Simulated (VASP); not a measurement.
# SiC (F-43m) in VASP: a series of runs

SiC is run at these levels: LDA; tasks: relaxation of cell and atoms, single point.

All numbers are computed with VASP 6.6.1; they aren't measurements. Logs are shortened: lines on timing, memory, paths and dates and some standing lists are left out, and cuts for length are marked.

### 1 The cell of the first run

The structure is cubic, space group F-43m (No. 216). Conventional cell: a = 4.329 Å, b = 4.329 Å, c = 4.329 Å, α = 90.00°, β = 90.00°, γ = 90.00°. Within 2.5 Å of Si (site symmetry -43m) lie 4 C at 1.87 Å. Within 2.5 Å of C (site symmetry -43m) lie 4 Si at 1.87 Å.

### 2 Relaxation of cell and atoms, LDA

The input, INCAR:

```
  PREC = Accurate
  ENCUT = 600
  EDIFF = 1E-7
  ISMEAR = 0
  SIGMA = 0.01
  LREAL = F
  LASPH = T
  NELM = 120
  ALGO = Normal
  ISIF = 3
  LWAVE = F
  LCHARG = F
  GGA = CA
  IBRION = 2
  NSW = 80
  EDIFFG = -0.001
  GGA_COMPAT = F
  NELMIN = 4
```

The input, KPOINTS:

```
regular mesh
0
Gamma
  12 12 12
```

The input, POSCAR:

```
SiC
1.0
    0.0000000000      2.1645640355      2.1645640355
    2.1645640355      0.0000000000      2.1645640355
    2.1645640355      2.1645640355      0.0000000000
Si C
1 1
Direct
    0.0000000000      0.0000000000      0.0000000000
    0.7500000000      0.7500000000      0.7500000000
```

Potentials or basis: VASP PAW LDA potentials, release 64 (Si, C).

On the command line:

```bash
cat potpaw_LDA.64/Si/POTCAR potpaw_LDA.64/C/POTCAR > POTCAR
mpirun -np 1 vasp_std > vasp.out
```

OUTCAR:

```text
PREC = Accurate
   ENCUT = 600
   EDIFF = 1E-7
   ISMEAR = 0
   LREAL = F
   LASPH = T
   NELM = 120
   ISIF = 3
   GGA = CA
   IBRION = 2
   NSW = 80
   EDIFFG = -0.001
   NELMIN = 4

 ion  position               nearest neighbor table
   1  0.000  0.000  0.000-   2 1.87   2 1.87   2 1.87   2 1.87
   2  0.750  0.750  0.750-   1 1.87   1 1.87   1 1.87   1 1.87

  LATTYP: Found a face centered cubic cell.
 ALAT       =     4.3291280710

  Lattice vectors:

 A1 = (   0.0000000000,   2.1645640355,   2.1645640355)
 A2 = (   2.1645640355,   0.0000000000,   2.1645640355)
 A3 = (   2.1645640355,   2.1645640355,   0.0000000000)

Analysis of symmetry for initial positions (statically):
=====================================================================
 Subroutine PRICEL returns:
 Original cell was already a primitive cell.

 Routine SETGRP: Setting up the symmetry group for a
 face centered cubic supercell.

 Subroutine GETGRP returns: Found 24 space group operations
 (whereof 24 operations were pure point group operations)
 out of a pool of 48 trial point group operations.

The static configuration has the point symmetry T_d .

Analysis of symmetry for dynamics (positions and initial velocities):
=====================================================================
 Subroutine PRICEL returns:
 Original cell was already a primitive cell.

 Routine SETGRP: Setting up the symmetry group for a
 face centered cubic supercell.

 Subroutine GETGRP returns: Found 24 space group operations
 (whereof 24 operations were pure point group operations)
 out of a pool of 48 trial point group operations.

The dynamic configuration has the point symmetry T_d .

 Subroutine INISYM returns: Found 24 space group operations
 (whereof 24 operations are pure point group operations),
 and found     1 'primitive' translations

----------------------------------------------------------------------------------------

                                     Primitive cell

  volume of cell :      20.2834

  direct lattice vectors                    reciprocal lattice vectors
     0.000000000  2.164564036  2.164564036    -0.230993397  0.230993397  0.230993397
     2.164564036  0.000000000  2.164564036     0.230993397 -0.230993397  0.230993397
[... 98 lines left out ...]
   EMIN   =  10.00;   EMAX   =-10.00  energy-range for DOS
   EFERMI =   0.00;   METHOD = LEGACY
   ISMEAR =     0;   SIGMA  =   0.01  broadening in eV -4-tet -1-fermi 0-gaus
   EFERMI_NEDOS =   21; number of points for ismear=-14 and -15
   IALGO  =     38    algorithm
   IMIX   =      4    mixing-type and parameters
     AMIX     =   0.40;   BMIX     =  1.00
     AMIX_MAG =   1.60;   BMIX_MAG =  1.00
  volume/ion in A,a.u.               =      10.14        68.44
  Fermi-wavevector in a.u.,A,eV,Ry     =   1.200580  2.268767 19.611329  1.441392
  Thomas-Fermi vector in A             =   2.336412
   LORBIT       =      0    0 simple, 1 ext, 2 COOP (PROOUT), +10 PAW based schemes
   GGA     = CA    functional components
   LHFCALC =     F    Hartree Fock is set to
   AEXX    =    0.0000 exact exchange contribution
   IVDW    =     0    specifies the selected vdW correction
   LEPSILON=     F    determine dielectric tensor
   LRPA    =     F    only Hartree local field effects (RPA)
 conjugate gradient relaxation of ions
 non-spin polarized calculation
 Gauss-broadening in eV      SIGMA  =   0.01
  energy-cutoff  :      600.00
  volume of cell :       20.28
 maximum number of plane-waves:       700
   NGX = 13   NGY = 13   NGZ = 13

--------------------------------------- Ionic step        1  -------------------------------------------

 number of electron       8.0000000 magnetization

 Free energy of the ion-electron system (eV)
  ---------------------------------------------------
  ext. energy  EPLUGINS =         0.00000000
  ---------------------------------------------------
  free energy    TOTEN  =       -16.64476375 eV

  energy without entropy =      -16.64476375  energy(sigma->0) =      -16.64476375

------------------------ aborting loop because EDIFF is reached ----------------------------------------

  FORCE on cell =-STRESS in cart. coord.  units (eV):
  Direction    XX          YY          ZZ          XY          YZ          ZX
  --------------------------------------------------------------------------------------
  -------------------------------------------------------------------------------------
  Total        0.0284328      0.0284328      0.0284328      0.0000000      0.0000000      0.0000000
  in kB        2.2458909      2.2458909      2.2458909      0.0000000      0.0000000      0.0000000
  external PRESSURE =       2.2458909 kB  Pullay stress =       0.0000000 kB
[... 59 lines left out ...]
--------------------------------------- Ionic step        3  -------------------------------------------

 number of electron       8.0000000 magnetization

 Free energy of the ion-electron system (eV)
  ---------------------------------------------------
  ext. energy  EPLUGINS =         0.00000000
  ---------------------------------------------------
  free energy    TOTEN  =       -16.64477761 eV

  energy without entropy =      -16.64477761  energy(sigma->0) =      -16.64477761

 E-fermi :   8.3642     XC(G=0): -11.6373

 val. band max:        8.2779263418   @ k =   0.0000   0.0000   0.0000
 cond. band min:       9.5668509658   @ k =   0.5000   0.5000   0.0000
 fundamental gap:      1.2889246240
 Fermi energy:         8.3641758060

 k-point     1 :       0.0000    0.0000    0.0000
  band No.  band energies     occupation
      1      -7.1864      2.00000
      2       8.2779      2.00000
      3       8.2779      2.00000
      4       8.2779      2.00000
      5      14.7933      0.00000
      6      15.6020      0.00000
      7      15.6020      0.00000
      8      15.6020      0.00000
[... 243 lines left out ...]
 k-point    24 :      -0.4167    0.1667    0.0000
  band No.  band energies     occupation
      1      -3.1692      2.00000
      2       0.1633      2.00000
      3       5.1666      2.00000
      4       6.7503      2.00000
      5      13.3996      0.00000
      6      16.0788      0.00000
      7      16.8156      0.00000
      8      19.4903      0.00000

 [... further k-points ...]

------------------------ aborting loop because EDIFF is reached ----------------------------------------

  FORCE on cell =-STRESS in cart. coord.  units (eV):
  Direction    XX          YY          ZZ          XY          YZ          ZX
  --------------------------------------------------------------------------------------
  -------------------------------------------------------------------------------------
  Total       -0.0000605     -0.0000605     -0.0000605     -0.0000000     -0.0000000      0.0000000
  in kB       -0.0047713     -0.0047713     -0.0047713     -0.0000000     -0.0000000      0.0000000
  external PRESSURE =      -0.0047713 kB  Pullay stress =       0.0000000 kB
[... 17 lines left out ...]
  FREE ENERGIE OF THE ION-ELECTRON SYSTEM (eV)
  ---------------------------------------------------
  free  energy   TOTEN  =       -16.6447776054 eV

  energy  without entropy=      -16.6447776054  energy(sigma->0) =      -16.64477761

 reached required accuracy - stopping structural energy minimisation
```

OSZICAR:

```text
N       E                     dE             d eps       ncg     rms          rms(c)
DAV:   1     0.736317699312E+01    0.73632E+01   -0.45287E+03  1160   0.954E+02
DAV:   2    -0.182933746889E+02   -0.25657E+02   -0.24785E+02  1712   0.119E+02
DAV:   3    -0.187379297741E+02   -0.44456E+00   -0.44456E+00  1280   0.199E+01
DAV:   4    -0.187394668196E+02   -0.15370E-02   -0.15370E-02  1888   0.133E+00
[... 18 lines left out ...]
DAV:   1    -0.166447851192E+02   -0.24314E-04   -0.32097E-04  1224   0.155E-01    0.199E-02
DAV:   2    -0.166447790938E+02    0.60254E-05   -0.15489E-05  1336   0.262E-02    0.989E-03
DAV:   3    -0.166447778214E+02    0.12724E-05   -0.19451E-06  1424   0.995E-03    0.266E-03
DAV:   4    -0.166447776098E+02    0.21162E-06   -0.30619E-07  1200   0.336E-03    0.973E-04
DAV:   5    -0.166447776054E+02    0.44035E-08   -0.63840E-09   608   0.710E-04
   3 F= -.16644778E+02 E0= -.16644778E+02  d E =-.138592E-04
```

CONTCAR:

```text
SiC
   1.00000000000000
    -0.0000000000000000    2.1652709738939371    2.1652709738939371
     2.1652709738939371   -0.0000000000000000    2.1652709738939371
     2.1652709738939371    2.1652709738939371    0.0000000000000000
  Si              C
     1     1
Direct
     0.0000000000000000    0.0000000000000000    0.0000000000000000
     0.7500000000000000    0.7500000000000000    0.7500000000000000

  0.00000000E+00  0.00000000E+00  0.00000000E+00
  0.00000000E+00  0.00000000E+00  0.00000000E+00
```

Wall time 26 s (1 thread of Intel Xeon 8481C, shared host); peak memory 0.13 GiB.

What came out:

```
Free energy                           : -16.6448 eV
Relaxed volume                        : 10.15 Å³/atom
Relaxed cell                          : a = 3.062 Å, b = 3.062 Å, c = 3.062 Å, α = 60.00°, β = 60.00°, γ = 60.00°
Space group after relaxing (to 0.1 Å) : F-43m (No. 216)
Energy gained by relaxing             : 0.0 meV/atom
Ionic steps                           : 3
Pressure after relaxing               : 0.0 GPa
Band gap on the k mesh                : 1.29 eV (least direct gap 4.52 eV)
```

Final structure:
```xyz
2
Lattice="0.0000 2.1653 2.1653 2.1653 0.0000 2.1653 2.1653 2.1653 0.0000" Properties=species:S:1:pos:R:3 pbc="T T T"
Si    0.0000    0.0000    0.0000
C     3.2479    3.2479    3.2479
```

A k mesh can miss the band edges. A hybrid or GW would open this gap; LDA tends to underestimate it.

### 3 Single point, LDA

This run uses another cell than the first one, of 8.98 Å³/atom.

The input, INCAR:

```
PREC = Accurate
ENCUT = 600
EDIFF = 1E-6
ISMEAR = 0
SIGMA = 0.01
LREAL = False
LASPH = True
NELM = 120
ALGO = Normal
ISIF = 2
LWAVE = False
LCHARG = False
GGA = CA
NBANDS = 11
GGA_COMPAT = False
```

The input, KPOINTS:

```
Automatic mesh
0
Gamma
  12 12 12
```

The input, POSCAR:

```
SiC
1.0
    0.0000000000      2.0789217357      2.0789217357
    2.0789217357      0.0000000000      2.0789217357
    2.0789217357      2.0789217357      0.0000000000
Si C
1 1
Direct
    0.0000000000      0.0000000000      0.0000000000
    0.7500000000      0.7500000000      0.7500000000
```

Potentials or basis: VASP PAW LDA potentials, release 64 (Si, C).

On the command line:

```bash
cat potpaw_LDA.64/Si/POTCAR potpaw_LDA.64/C/POTCAR > POTCAR
mpirun -np 1 vasp_std > vasp.out
```

Run time: 11 s. Hardware: 1 thread of Intel Xeon 8481C, shared host; peak memory 0.13 GiB.

It converged, with:

- Free energy: -16.4085 eV
- Pressure: 35.3 GPa
- Band gap on the k mesh: 1.17 eV (least direct gap 4.63 eV)

Levels at points of the mesh, in eV from the valence-band top:
```
           k point  band 1  band 2  band 3  band 4  band 5  band 6  band 7  band 8
(0.00, 0.00, 0.00)  -16.46    0.00    0.00    0.00    7.98    8.23    8.23    8.23
(0.50, 0.00, 0.00)  -12.28   -9.37   -1.08   -1.08    6.72    7.72    7.72   10.72
(0.50, 0.50, 0.00)  -10.66   -8.29   -3.46   -3.46    1.17    4.72   15.51   15.51
```

Caveat: the cell stands under pressure. A k mesh can miss the band edges.

### 4 Single point, LDA

This run uses another cell than the first one, of 9.47 Å³/atom.

The input, INCAR:

```
SYSTEM = SiC
  PREC = Accurate
  ENCUT = 600
  EDIFF = 1E-6
  ISMEAR = 0
  SIGMA = 0.01
  LREAL = .FALSE.
  LASPH = .TRUE.
  NELM = 120
  ALGO = Normal
  ISIF = 2
  LWAVE = .FALSE.
  LCHARG = .TRUE.
  GGA = CA
  LELF = .TRUE.
  LVHAR = .TRUE.
  NBANDS = 11
  GGA_COMPAT = .FALSE.
```

The input, KPOINTS:

```
Automatic mesh
0
G
  12 12 12
  0 0 0
```

The input, POSCAR:

```
SiC
1.0
    0.0000000000      2.1154716510      2.1154716510
    2.1154716510      0.0000000000      2.1154716510
    2.1154716510      2.1154716510      0.0000000000
Si C
1 1
Direct
    0.0000000000      0.0000000000      0.0000000000
    0.7500000000      0.7500000000      0.7500000000
```

Potentials or basis: VASP PAW LDA potentials, release 64 (Si, C).

On the command line:

```bash
cat potpaw_LDA.64/Si/POTCAR potpaw_LDA.64/C/POTCAR > POTCAR
mpirun -np 1 vasp_std > vasp.out
```

OUTCAR:

```text
SYSTEM = SiC
   PREC = Accurate
   ENCUT = 600
   EDIFF = 1E-6
   ISMEAR = 0
   LREAL = .FALSE.
   LASPH = .TRUE.
   NELM = 120
   ISIF = 2
   GGA = CA

 ion  position               nearest neighbor table
   1  0.000  0.000  0.000-   2 1.83   2 1.83   2 1.83   2 1.83
   2  0.750  0.750  0.750-   1 1.83   1 1.83   1 1.83   1 1.83

  LATTYP: Found a face centered cubic cell.
 ALAT       =     4.2309433020

  Lattice vectors:

 A1 = (   0.0000000000,   2.1154716510,   2.1154716510)
[... 521 lines left out ...]

------------------------ aborting loop because EDIFF is reached ----------------------------------------

  FORCE on cell =-STRESS in cart. coord.  units (eV):
  Direction    XX          YY          ZZ          XY          YZ          ZX
  --------------------------------------------------------------------------------------
  -------------------------------------------------------------------------------------
  Total        2.1606158      2.1606158      2.1606158     -0.0000000     -0.0000000     -0.0000000
  in kB      182.8253859    182.8253859    182.8253859     -0.0000000     -0.0000000     -0.0000000
  external PRESSURE =     182.8253859 kB  Pullay stress =       0.0000000 kB

 VOLUME and BASIS-vectors are now :
 -----------------------------------------------------------------------------
  energy-cutoff  :      600.00
  volume of cell :       18.93
      direct lattice vectors                 reciprocal lattice vectors
     0.000000000  2.115471651  2.115471651    -0.236353912  0.236353912  0.236353912
     2.115471651  0.000000000  2.115471651     0.236353912 -0.236353912  0.236353912
     2.115471651  2.115471651  0.000000000     0.236353912  0.236353912 -0.236353912

 POSITION                                       TOTAL-FORCE (eV/Angst)
 -----------------------------------------------------------------------------------
      0.00000      0.00000      0.00000         0.000000      0.000000      0.000000
      3.17321      3.17321      3.17321        -0.000000     -0.000000     -0.000000
 -----------------------------------------------------------------------------------
    total drift:                               -0.000000     -0.000000     -0.000000

  FREE ENERGIE OF THE ION-ELECTRON SYSTEM (eV)
  ---------------------------------------------------
  free  energy   TOTEN  =       -16.5691806618 eV

  energy  without entropy=      -16.5691806618  energy(sigma->0) =      -16.56918066
```

OSZICAR:

```text
N       E                     dE             d eps       ncg     rms          rms(c)
DAV:   1     0.353114763224E+01    0.35311E+01   -0.44639E+03  1680   0.701E+02
DAV:   2    -0.181935181983E+02   -0.21725E+02   -0.20523E+02  1935   0.119E+02
DAV:   3    -0.188864404121E+02   -0.69292E+00   -0.69155E+00  1964   0.172E+01
DAV:   4    -0.188891918636E+02   -0.27515E-02   -0.27513E-02  1842   0.136E+00
DAV:   5    -0.188892034168E+02   -0.11553E-04   -0.11553E-04  1928   0.835E-02    0.101E+01
DAV:   6    -0.166887978971E+02    0.22004E+01   -0.74295E+00  1791   0.125E+01    0.451E+00
DAV:   7    -0.165903453603E+02    0.98453E-01   -0.51281E-01  1897   0.406E+00    0.196E+00
DAV:   8    -0.165695790397E+02    0.20766E-01   -0.28844E-02  1800   0.104E+00    0.186E-01
DAV:   9    -0.165691699781E+02    0.40906E-03   -0.19666E-03  1944   0.246E-01    0.102E-01
DAV:  10    -0.165691801961E+02   -0.10218E-04   -0.11096E-04  1788   0.670E-02    0.354E-02
DAV:  11    -0.165691806618E+02   -0.46566E-06   -0.18698E-06  1916   0.940E-03
   1 F= -.16569181E+02 E0= -.16569181E+02  d E =-.197004-107
```

stdout:

```text
POSCAR found type information on POSCAR SiC
 POSCAR found :  2 types and       2 ions
 scaLAPACK will be used
 LDA part: xc-table for (Slater(with rela. corr.)+CA(PZ))
 , standard interpolation
 POSCAR, INCAR and KPOINTS ok, starting setup
 FFT: planning ... GRIDC
 FFT: planning ... GRID_SOFT
 FFT: planning ... GRID
 WAVECAR not read
 entering main loop
```

It took 5.5 s on 1 thread of Intel Xeon 8481C, shared host; peak memory 0.13 GiB.

Results:

| Property | Result |
| --- | --- |
| Free energy | -16.5692 eV |
| Pressure | 18.3 GPa |
| Band gap on the k mesh | 1.22 eV (least direct gap 4.59 eV) |

Caveat: the cell stands under pressure. A k mesh can miss the band edges.

(Part 1 of 2 ends here.)
